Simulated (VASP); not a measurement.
Here is a VASP 6.6.1 calculation.

The input INCAR:

```
PREC = Accurate ; ENCUT = 500
EDIFF = 1E-7 ; ISMEAR = -1
SIGMA = 0.05 ; LREAL = F
LASPH = T ; NELM = 120
ALGO = Normal ; ISIF = 3
LWAVE = F ; LCHARG = F
GGA = PE ; IBRION = 2
NSW = 60 ; EDIFFG = -0.01
GGA_COMPAT = F ; NELMIN = 4
```

The input KPOINTS:

```
regular mesh
0
Gamma
  8 8 8
```

File POSCAR:

```
ZnP
1.0
    3.4193851600      0.0000000000      0.0000000000
    0.0000000000      3.4193851600      0.0000000000
    0.0000000000      0.0000000000      3.4193851600
Zn P
1 1
Direct
    0.0000000000      0.0000000000      0.0000000000
    0.5000000000      0.5000000000      0.5000000000
```

Potentials or basis: VASP PAW PBE potentials, release 64 (Zn, P).

The run is started by

```bash
$ cat potpaw_PBE.64/Zn/POTCAR potpaw_PBE.64/P/POTCAR > POTCAR
$ mpirun -np 1 vasp_std > vasp.out
```

Q: What does it give for the band gap on the k mesh?

A: Zero (an odd number of electrons rules out a gap without spin polarisation).

Q: Predict the relaxed cell.

A: a = 3.153 Å, b = 3.153 Å, c = 3.153 Å, α = 90.00°, β = 90.00°, γ = 90.00°.

Q: Estimate the space group after relaxing (to 0.1 Å).

A: Pm-3m (No. 221).

Step by step:
```tsv
step	energy change (eV)	largest force (eV/Å)	pressure (GPa)	volume (Å³)
1	0.0000	0.0000	-11.79	39.98
2	-0.3970	0.0000	-1.84	32.06
3	-0.4013	0.0000	-0.13	31.37
4	-0.4012	0.0000	0.29	31.22
5	-0.4013	0.0000	-0.06	31.35
```

Caveat: the volume moved by over 15 % at a fixed basis, so the end points are rough.

Time and hardware: the PBE cell relaxation behind this (2 atoms in its input) took 27 s of wall time on one MPI rank of Intel Xeon 6975P-C (Granite Rapids). The host was shared with other jobs, which can slow a run.
